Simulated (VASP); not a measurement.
# NaCl: single point with r2SCAN

Crystal: NaCl.

```
Na Cl
1.0
     0.00000    2.80273    2.80273
     2.80273    0.00000    2.80273
     2.80273    2.80273    0.00000
Na Cl
1 1
Direct
  0.00000 0.00000 0.00000
  0.50000 0.50000 0.50000
```

* Program: VASP 6.6.1
* Task: single point
* Functional: r2SCAN
* Potentials or basis: VASP PAW PBE potentials, release 64 (Na_pv, Cl)
* Cutoff: 550 eV
* k mesh: 2 × 2 × 2
* Occupations: gaussian, width 0.01 eV
* Spin: no spin polarisation
* Dipole correction: no
* Further INCAR settings: ALGO = Normal; EDIFF = 1e-06; NBANDS = 14

* Pressure: 1.9 GPa
* Band gap on the k mesh: 5.91 eV

Levels at points of the mesh, in eV from the valence-band top:
| k point | band 4 | band 5 | band 6 | band 7 | band 8 | band 9 | band 10 | band 11 |
| --- | --- | --- | --- | --- | --- | --- | --- | --- |
| (0.00, 0.00, 0.00) | -13.25 | 0.00 | 0.00 | 0.00 | 5.91 | 11.69 | 11.69 | 11.69 |
| (0.50, 0.00, 0.00) | -12.88 | -2.01 | -0.29 | -0.29 | 7.89 | 11.71 | 11.72 | 11.72 |
| (0.50, 0.50, 0.00) | -12.83 | -1.76 | -0.64 | -0.64 | 8.39 | 8.50 | 12.29 | 16.00 |

Wall time 29 s on 1 thread of Intel Xeon 8259CL (shared host), peak memory 0.16 GiB.

Caveat: the k points lie up to 0.97 Å⁻¹ apart; the PAW data sets were made with another functional, which shifts forces and pressure a little. r2SCAN opens gaps a little over a GGA but as a rule still falls short of measured ones.
